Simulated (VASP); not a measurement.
# NbC62 (a cell with a defect) in VASP: relaxation of the atoms with PBEsol

Aim: the relaxation of the atoms of NbC62 (a cell with a defect) with PBEsol.

All numbers are computed with VASP 6.6.1; they aren't measurements. Logs are shortened: lines on timing, memory, paths and dates and some standing lists are left out, and cuts for length are marked.

## 1. The cell of the first run

The cell holds a defect, 63 atoms: a = 7.108 Å, b = 7.108 Å, c = 7.108 Å, α = 90.00°, β = 90.00°, γ = 90.00°.

## 2. Relaxation of the atoms, PBEsol, collinear spin

INCAR reads:

```
SYSTEM = NbC62
PREC = Accurate
ENCUT = 520
EDIFF = 1E-7
ISMEAR = -1
SIGMA = 0.05
LREAL = Auto
LASPH = .True.
NELM = 200
ALGO = Normal
ISIF = 2
LWAVE = .False.
LCHARG = .False.
ISPIN = 2
MAGMOM = 0 0 0 0 0 0 0.222 0 0 0 0 0 0 0.222 0 0 0 0 0 0 0 0 0 0.222 0 0 0 0 0.222 0 0 0 0 0 0 0 0 0 0 0 0.222 0 0 0.222 0 0 0 0 0 0 0 0 0 0 0 0 0 0.222 0.222 0 0 0 0.222
LORBIT = 11
LMAXMIX = 4
GGA = PS
IBRION = 2
NSW = 100
EDIFFG = -0.03
NELECT = 260.0
ISYM = -1
GGA_COMPAT = .False.
NELMIN = 4
KPAR = 1
```

KPOINTS reads:

```
explicit points
1
Reciprocal
  0.25000000   0.25000000   0.25000000 1
```

POSCAR reads:

```
NbC62
1.0
    7.1076060000      0.0000000000      0.0000000000
    0.0000000000      7.1076060000      0.0000000000
    0.0000000000      0.0000000000      7.1076060000
C Nb
62 1
Direct
    0.9960030000      0.0005840000      0.5014960000
    0.9997610000      0.4979950000      0.0004120000
    0.9973840000      0.5015870000      0.5020520000
    0.5031860000      0.0028200000      0.0013400000
    0.5005340000      0.9995990000      0.4965690000
    0.5017070000      0.5020760000      0.9979990000
    0.1257080000      0.1256320000      0.1265220000
    0.1264520000      0.1288760000      0.6271010000
    0.1289950000      0.6226250000      0.1257520000
    0.1290560000      0.6224840000      0.6244810000
    0.6237930000      0.1232700000      0.1290430000
    0.6264330000      0.1245580000      0.6261360000
    0.6280420000      0.6238820000      0.1252880000
    0.6259620000      0.6294980000      0.6252220000
    0.2457360000      0.2546440000      0.0001700000
    0.2532490000      0.2503800000      0.5027260000
    0.2484210000      0.7487580000      0.9981620000
    0.2488790000      0.7492390000      0.5018590000
    0.7504380000      0.2528890000      0.0042170000
    0.7518460000      0.2518560000      0.5015950000
    0.7481680000      0.7509940000      0.9923870000
    0.7453800000      0.7551330000      0.4997300000
    0.3752650000      0.3763390000      0.1267650000
    0.3777890000      0.3781780000      0.6205550000
    0.3723190000      0.8772040000      0.1229450000
    0.3743970000      0.8765850000      0.6283260000
    0.8740180000      0.3762200000      0.1236930000
    0.8727530000      0.3698730000      0.6260120000
    0.8722660000      0.8787740000      0.1255890000
    0.8734510000      0.8753340000      0.6229120000
    0.2507780000      0.9992030000      0.2480540000
    0.2529250000      0.0046600000      0.7503430000
    0.2491470000      0.4994590000      0.2497400000
    0.2553430000      0.5067780000      0.7552650000
    0.7498900000      0.0022520000      0.2506710000
    0.7483500000      0.9945840000      0.7498710000
    0.7502810000      0.4987550000      0.2492780000
    0.7540480000      0.4965250000      0.7476740000
    0.3699940000      0.1240300000      0.3758300000
    0.3767500000      0.1264550000      0.8714990000
    0.3752110000      0.6266010000      0.3796120000
    0.3781450000      0.6263420000      0.8745610000
    0.8724490000      0.1274960000      0.3763670000
    0.8714840000      0.1239720000      0.8760470000
    0.8715550000      0.6223070000      0.3811070000
    0.8758680000      0.6272860000      0.8764720000
    0.0007030000      0.2527450000      0.2492110000
    0.9996770000      0.2458310000      0.7437330000
    0.9960450000      0.7528100000      0.2497660000
    0.9944840000      0.7464540000      0.7520980000
    0.4996000000      0.2482190000      0.2505170000
    0.5044050000      0.2477200000      0.7462120000
    0.4997620000      0.7515790000      0.2452330000
    0.5017750000      0.7533390000      0.7479270000
    0.1269170000      0.3696110000      0.3795390000
    0.1254350000      0.3731330000      0.8665340000
    0.1260360000      0.8750470000      0.3675990000
    0.1272140000      0.8741960000      0.8767480000
    0.6216850000      0.3753650000      0.3736850000
    0.6244900000      0.3830630000      0.8759140000
    0.6229480000      0.8823340000      0.3759390000
    0.6249050000      0.8786400000      0.8761900000
    0.4971470000      0.4996660000      0.5041330000
```

Potentials or basis: VASP PAW PBE potentials, release 64 (C, Nb_sv).

Command:

```console
cat potpaw_PBE.64/C/POTCAR potpaw_PBE.64/Nb_sv/POTCAR > POTCAR
mpirun -np 4 vasp_std > vasp.out
```

OUTCAR:

```text
SYSTEM = NbC62
   PREC = Accurate
   ENCUT = 520
   EDIFF = 1E-7
   ISMEAR = -1
   LREAL = Auto
   LASPH = .True.
   NELM = 200
   ISIF = 2
   ISPIN = 2
   LORBIT = 11
   GGA = PS
   IBRION = 2
   NSW = 100
   EDIFFG = -0.03
   NELECT = 260.0
   ISYM = -1
   NELMIN = 4

 ion  position               nearest neighbor table
   1  0.996  0.001  0.501-  30 1.52  43 1.54   8 1.58  57 1.60
   2  1.000  0.498  0.000-  27 1.52  46 1.55   9 1.56  56 1.58
   3  0.997  0.502  0.502-  45 1.51  10 1.54  28 1.56  55 1.58
   4  0.503  0.003  0.001-  11 1.51  62 1.52  25 1.55  40 1.56
   5  0.501  1.000  0.497-  61 1.48  39 1.54  12 1.56  26 1.56
   6  0.502  0.502  0.998-  60 1.49  42 1.52  13 1.54  23 1.56
   7  0.126  0.126  0.127-  31 1.53  47 1.54  15 1.54
   8  0.126  0.129  0.627-  48 1.48  16 1.53  32 1.53   1 1.58
   9  0.129  0.623  0.126-  33 1.51  17 1.53   2 1.56  49 1.59
  10  0.129  0.622  0.624-  18 1.52  34 1.53   3 1.54  50 1.59
  11  0.624  0.123  0.129-  35 1.51   4 1.51  51 1.52  19 1.56
  12  0.626  0.125  0.626-  52 1.50  36 1.54  20 1.55   5 1.56
  13  0.628  0.624  0.125-  37 1.52   6 1.54  53 1.54  21 1.56
  14  0.626  0.629  0.625-  22 1.52  54 1.52  63 1.56  38 1.57
  15  0.246  0.255  0.000-  56 1.53   7 1.54  23 1.55  40 1.59
  16  0.253  0.250  0.503-  55 1.51  39 1.52  24 1.52   8 1.53  63 2.48
  17  0.248  0.749  0.998-  58 1.51   9 1.53  42 1.54  25 1.55
[... 30 lines left out ...]
  48  1.000  0.246  0.744-   8 1.48  28 1.51  56 1.54  44 1.57
  49  0.996  0.753  0.250-  57 1.52  29 1.53  45 1.59   9 1.59
  50  0.994  0.746  0.752-  46 1.49  30 1.56  58 1.58  10 1.59
  51  0.500  0.248  0.251-  11 1.52  59 1.53  23 1.54  39 1.56  63 2.54
  52  0.504  0.248  0.746-  12 1.50  40 1.54  24 1.57  60 1.58  63 2.48
  53  0.500  0.752  0.245-  25 1.54  13 1.54  41 1.58  61 1.58
  54  0.502  0.753  0.748-  26 1.52  14 1.52  62 1.55  42 1.55  63 2.50
  55  0.127  0.370  0.380-  16 1.51  47 1.53  33 1.57   3 1.58
  56  0.125  0.373  0.867-  15 1.53  48 1.54  34 1.54   2 1.58
  57  0.126  0.875  0.368-  31 1.51  49 1.52  18 1.57   1 1.60
  58  0.127  0.874  0.877-  17 1.51  32 1.57  50 1.58
  59  0.622  0.375  0.374-  51 1.53  37 1.54  63 1.56  20 1.57
  60  0.624  0.383  0.876-   6 1.49  38 1.53  19 1.58  52 1.58
  61  0.623  0.882  0.376-   5 1.48  35 1.53  22 1.53  53 1.58
  62  0.625  0.879  0.876-  36 1.50  21 1.51   4 1.52  54 1.55
  63  0.497  0.500  0.504-  24 1.47  41 1.53  59 1.56  14 1.56  34 2.48  16 2.48  52 2.48  54 2.50
                            18 2.50  38 2.52  33 2.53  20 2.53  22 2.53  51 2.54  37 2.55

IMPORTANT INFORMATION: All symmetrisations will be switched off!
NOSYMM: (Re-)initialisation of all symmetry stuff for point group C_1.

----------------------------------------------------------------------------------------

                                     Primitive cell

[... 229 lines left out ...]
  Total       60.1193681     63.1937866     54.8172567      0.8781021     -4.2708587     -7.1454145
  in kB      268.2594031    281.9778052    244.6007835      3.9181907    -19.0570533    -31.8836458
  external PRESSURE =     264.9459973 kB  Pullay stress =       0.0000000 kB
[... 276 lines left out ...]
  FREE ENERGIE OF THE ION-ELECTRON SYSTEM (eV)
  ---------------------------------------------------
  free  energy   TOTEN  =      -571.7629741366 eV

  energy  without entropy=     -571.7223407992  energy(sigma->0) =     -571.74265747

[... ionic steps 4 to 30 ...]

--------------------------------------- Ionic step       31  -------------------------------------------

 number of electron     259.9999989 magnetization       1.9998165

------------------------ aborting loop because EDIFF is reached ----------------------------------------
[... 189 lines left out ...]
--------------------------------------- Ionic step       33  -------------------------------------------

 number of electron     259.9999990 magnetization       1.9998168

 Free energy of the ion-electron system (eV)
  ---------------------------------------------------
  ext. energy  EPLUGINS =         0.00000000
  ---------------------------------------------------
  free energy    TOTEN  =      -600.47238571 eV

  energy without entropy =     -600.40335574  energy(sigma->0) =     -600.43787072

 E-fermi :  11.4304     XC(G=0): -13.5073

 val. band max:       11.4222063457   @ k =   0.2500   0.2500   0.2500
 cond. band min:      11.4385435668   @ k =   0.2500   0.2500   0.2500
 fundamental gap:      0.0163372211
 Fermi energy:        11.4303657558

 spin component 1

 k-point     1 :       0.2500    0.2500    0.2500
  band No.  band energies     occupation
      1     -43.8601      1.00000
      2     -20.7045      1.00000
      3     -20.7026      1.00000
      4     -20.5092      1.00000
      5     -11.1586      1.00000
      6     -10.1743      1.00000
[... 134 lines left out ...]
    141      15.7808      0.00000
    142      15.8254      0.00000
 Fermi energy:        11.4303657558

 spin component 2

 k-point     1 :       0.2500    0.2500    0.2500
  band No.  band energies     occupation
      1     -43.8560      1.00000
      2     -20.6999      1.00000
      3     -20.6980      1.00000
      4     -20.5044      1.00000
      5     -11.1235      1.00000
      6     -10.1502      1.00000
[... 134 lines left out ...]
    141      15.8455      0.00000
    142      15.8466      0.00000
 [bands above 142 left out]

------------------------ aborting loop because EDIFF is reached ----------------------------------------

  FORCE on cell =-STRESS in cart. coord.  units (eV):
  Direction    XX          YY          ZZ          XY          YZ          ZX
  --------------------------------------------------------------------------------------
  -------------------------------------------------------------------------------------
  Total       28.2941033     28.1726379     27.6841011    -12.9984026    -12.5389761    -12.5653121
  in kB      126.2514809    125.7094887    123.5295825    -58.0003386    -55.9503259    -56.0678402
  external PRESSURE =     125.1635174 kB  Pullay stress =       0.0000000 kB
[... 78 lines left out ...]
  FREE ENERGIE OF THE ION-ELECTRON SYSTEM (eV)
  ---------------------------------------------------
  free  energy   TOTEN  =      -600.4723857146 eV

  energy  without entropy=     -600.4033557353  energy(sigma->0) =     -600.43787072

 reached required accuracy - stopping structural energy minimisation

 total charge

# of ion       s       p       d       tot
------------------------------------------
    1        0.837   1.800   0.000   2.637
    2        0.837   1.800   0.000   2.637
    3        0.829   1.763   0.000   2.592
    4        0.837   1.800   0.000   2.637
    5        0.829   1.764   0.000   2.592
    6        0.828   1.764   0.000   2.593
[... 55 lines left out ...]
   62        0.827   1.753   0.000   2.581
   63        2.302   6.108   3.239  11.649
--------------------------------------------------
tot         53.904 114.958   3.239 172.101

 magnetization (x)

# of ion       s       p       d       tot
------------------------------------------
    1       -0.000  -0.001   0.000  -0.002
    2       -0.000  -0.001   0.000  -0.002
    3        0.002   0.005   0.000   0.007
    4       -0.000  -0.001   0.000  -0.002
    5        0.002   0.005   0.000   0.007
    6        0.002   0.006   0.000   0.008
[... 55 lines left out ...]
   62        0.001   0.005   0.000   0.007
   63        0.001   0.000   0.005   0.006
--------------------------------------------------
tot          0.165   1.072   0.005   1.242
```

Wall time 55 min (4 MPI ranks of Intel Xeon Platinum 8259CL at 2.50GHz (Skylake/Cascade Lake), shared host); peak memory 0.27 GiB.

What came out:

```
Free energy                                           : -600.4724 eV
Largest force after relaxing                          : 0.026 eV/Å
Net moment                                            : 2.00 μB per cell
Site moments                                          : C -0.00, +0.01, +0.39, +0.02, +0.00, -0.01, +0.03, +0.17, +0.20 (each value once); Nb +0.01 μB
Valence electrons inside the program's atomic spheres : C 2.64, 2.59, 2.58, 2.55, 2.56, 2.61, 2.57, 2.54, 2.73, 2.60, 2.52, 2.53 (each value once); Nb 11.65
```

Forces on the atoms (eV/Å):
```
C    0.002 -0.002 -0.004
C    0.005 -0.006  0.010
C   -0.005  0.003 -0.001
C   -0.004  0.007  0.001
C   -0.004 -0.002  0.001
C    0.000 -0.005 -0.001
C    0.009  0.006  0.005
C   -0.001  0.001 -0.003
C    0.002 -0.008  0.008
C    0.001  0.001  0.000
C   -0.003 -0.003 -0.004
C    0.004  0.000  0.004
C    0.005  0.000 -0.001
C    0.006  0.006  0.011
C    0.006  0.009 -0.002
C    0.001  0.004 -0.002
C   -0.004  0.004  0.007
C   -0.005  0.000  0.003
C   -0.005 -0.005  0.004
C   -0.005  0.002 -0.005
C   -0.003 -0.001 -0.008
C   -0.001 -0.003  0.005
C    0.006  0.001 -0.001
C    0.008  0.008 -0.014
C    0.001  0.001  0.001
C   -0.004  0.001  0.001
C   -0.003  0.000 -0.002
C   -0.001 -0.001  0.001
C   -0.012 -0.008  0.010
C   -0.004 -0.001 -0.009
C   -0.001 -0.006  0.002
C   -0.001  0.008 -0.004
C   -0.002  0.005  0.004
C    0.009  0.004 -0.006
C   -0.003  0.004  0.000
C    0.002 -0.003  0.000
C   -0.005  0.002  0.002
C    0.005  0.000  0.003
C    0.000  0.001 -0.001
C    0.005  0.005 -0.004
C    0.009  0.011 -0.004
C    0.000  0.001  0.000
C   -0.002  0.002 -0.002
C   -0.007  0.006 -0.009
C   -0.005 -0.001  0.003
C    0.000 -0.009  0.000
C    0.002  0.004 -0.004
C    0.002 -0.005 -0.001
C   -0.004 -0.009  0.005
C   -0.001 -0.001  0.000
C    0.001 -0.002 -0.005
C    0.008  0.000  0.006
C   -0.007 -0.006  0.004
C    0.002  0.000 -0.003
C   -0.001  0.007  0.003
C    0.003  0.005 -0.007
C   -0.005 -0.011 -0.002
C    0.007 -0.004 -0.008
C   -0.019 -0.003  0.003
C    0.005  0.002  0.003
C    0.001  0.001  0.003
C   -0.007  0.001 -0.007
Nb   0.017 -0.018  0.008
```

Levels at points of the mesh, in eV from the Fermi level:
Spin up:
```tsv
k point	band 128	band 129	band 130	band 131	band 132	band 133	band 134	band 135
(0.25, 0.25, 0.25)	-2.04	-2.03	-0.80	-0.01	0.01	1.62	1.62	2.99
```
Spin down:
| k point | band 125 | band 126 | band 127 | band 128 | band 129 | band 130 | band 131 | band 132 | band 133 | band 134 |
| --- | --- | --- | --- | --- | --- | --- | --- | --- | --- | --- |
| (0.25, 0.25, 0.25) | -2.80 | -2.51 | -1.99 | -1.99 | -1.95 | 0.47 | 0.67 | 0.72 | 1.63 | 1.63 |

Caveat: the cell carries a net charge on a neutralising background, which shifts energy and pressure; the cell is charged against a uniform background, so pressure and absolute levels hang on convention; the PAW data sets were made with another functional, which shifts forces and pressure a little.
